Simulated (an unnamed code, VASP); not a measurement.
One calculation of Co, two programs

```
CELL_PARAMETERS angstrom
0.00000 2.28051 2.28051
2.28051 0.00000 2.28051
2.28051 2.28051 0.00000
ATOMIC_POSITIONS crystal
Co 0.00000 0.00000 0.00000
Co 0.50000 0.50000 0.50000
```

Alike in both runs: task single point; functional LDA; k mesh 14 × 14 × 14; occupations fermi-dirac, width 0.05 eV; collinear spin.

|  | VASP | unnamed code |
| --- | --- | --- |
| version | VASP 6.6.1 | unnamed code |
| potentials or method | VASP PAW LDA potentials, release 64 (Co), cutoff 520 eV | plane waves (420 eV) with PAW, scalar-relativistic |
| valence electrons in the cell | 18 | 34 |

```csv
,VASP,unnamed code,unnamed code less VASP
pressure (GPa),-7.1,-5.4,+1.66
net moment per atom (μB),1.54,1.62,+0.075
size of the moment on the site where the two differ most (μB),1.53,1.61,+0.074
```

LDA's correlation is that of Perdew and Zunger in VASP and of Perdew and Wang (1992) in the unnamed code. Site moments also hang on the region over which each program counts them. VASP's potentials hold 18 valence electrons a cell and the unnamed code's 34, so a difference there can come from the potentials and not from the codes.

Cost of the runs:

- unnamed code: 5.7 s of wall time on 2 threads of an Intel Xeon Platinum 8488C (Sapphire Rapids), started by `dft run input.yaml --threads 2 --pin off --max-ram 5120MiB --backend cpu --events-out ev --progress --plain --runs-dir out`.

Each time is that of a single run on a host shared with other jobs, which can slow it. A run may also have computed things that aren't shown. The unnamed code was a development build. These times show the scale of the cost.
